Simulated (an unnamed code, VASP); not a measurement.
**Two plane-wave programs on PdPt2**

```
CELL_PARAMETERS angstrom
0.00000 3.69818 3.69818
3.69818 0.00000 3.69818
3.69818 3.69818 0.00000
ATOMIC_POSITIONS crystal
Pd 0.50000 0.50000 0.50000
Pd 0.75000 0.75000 0.75000
Pt 0.12500 0.12500 0.12500
Pt 0.62500 0.12500 0.12500
Pt 0.12500 0.12500 0.62500
Pt 0.12500 0.62500 0.12500
```

Alike in both runs: task relaxation of cell and atoms; functional PBE; k mesh 10 × 10 × 10; occupations gaussian, width 0.1 eV; no spin polarisation.

```csv
,VASP,unnamed code
version,VASP 6.6.1,unnamed code
potentials or method,"VASP PAW PBE potentials, release 64 (Pd, Pt)","scalar-relativistic, plane waves, PAW"
plane-wave cutoff (eV),600,420
valence electrons in the cell,60,108
```

|  | VASP | unnamed code | unnamed code less VASP |
| --- | --- | --- | --- |
| gap on the k mesh at the Fermi level, each at its own relaxed structure (eV) | none | none | - |
| relaxed volume (Å³/atom) | 16.77 | 16.80 | +0.030 |
| relaxed length of the cell vector where the two differ most in proportion (Å) | 5.221 | 5.224 | +0.0031 |

A gap of «none» marks a metal or a gap that the smearing closes. VASP's potentials hold 60 valence electrons a cell and the unnamed code's 108, so a difference there can come from the potentials and not from the codes.

Spin-orbit coupling is off throughout.

Run times:

|  | VASP | unnamed code |
| --- | --- | --- |
| wall time | not given | 74 s |
| run on | 1 core | 1 thread |
| processor | AMD EPYC 7R13 | Arm Neoverse V1 |
| launch command | `mpirun -np 1 vasp_std > vasp.out` | `dft run input.yaml --threads 1 --pin off --max-ram 2560MiB --backend cpu --events-out ev --progress --plain --runs-dir out` |

Each run was timed once on a host shared with other jobs, which can slow it. The unnamed code's time covers its whole relaxation, of 4 steps. The unnamed code was a development build.
